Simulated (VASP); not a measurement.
Set up this calculation in VASP 6.6.1, as the native input.

| Item | Value |
| --- | --- |
| Task | single point |
| Functional | PBEsol |
| Potentials or basis | VASP PAW PBE potentials, release 64 (Cm, Te) |
| Cutoff | 520 eV |
| k mesh | 8 × 8 × 8 |
| Occupations | gaussian, width 0.05 eV |
| Spin | collinear spin |
| Starting moments | [7.51, 7.51, 0.0] μB |
| Dipole correction | no |
| Further INCAR settings | ALGO = Normal; EDIFF = 1e-06; NBANDS = 32 |

The structure of Cm2Te lies in POSCAR:

```
Cm2Te
1.0
    0.0000000000      3.5819820221      3.5819820221
    3.5819820221      0.0000000000      3.5819820221
    3.5819820221      3.5819820221      0.0000000000
Cm Te
2 1
Direct
    0.2500000000      0.2500000000      0.2500000000
    0.7500000000      0.7500000000      0.7500000000
    0.0000000000      0.0000000000      0.0000000000
```

One way to write it, as run:

INCAR

```
SYSTEM = Cm2Te
  PREC = Accurate
  ENCUT = 520
  EDIFF = 1E-6
  ISMEAR = 0
  SIGMA = 0.05
  LREAL = .False.
  LASPH = .True.
  NELM = 150
  ALGO = Normal
  ISIF = 2
  LWAVE = .False.
  LCHARG = .True.
  ISPIN = 2
  MAGMOM = 7.51 7.51 0
  LORBIT = 11
  LMAXMIX = 6
  GGA = PS
  LELF = .True.
  LVHAR = .True.
  NBANDS = 32
```

KPOINTS

```
regular mesh
0
Gamma
  8 8 8
  0 0 0
```

Potentials or basis: VASP PAW PBE potentials, release 64 (Cm, Te).

Command:

```sh
$ cat potpaw_PBE.64/Cm/POTCAR potpaw_PBE.64/Te/POTCAR > POTCAR
$ mpirun -np 1 vasp_std > vasp.out
```

It gave:

```yaml
Pressure: 0.7 GPa
Net_moment: 15.50 μB per cell
Site_moments: Cm +7.09; Te -0.04 μB
Valence_electrons_inside_the_program's_atomic_spheres: Cm 16.24; Te 3.51
```

Caveat: the magnetic or orbital state may not be the lowest; the PAW data sets were made with another functional, which shifts forces and pressure a little.

Run time: 5.9 min on 1 thread of Intel(R) Xeon(R) Platinum 8259CL CPU @ 2.50GHz (Skylake/Cascade Lake) (shared host), peak memory 0.39 GiB.
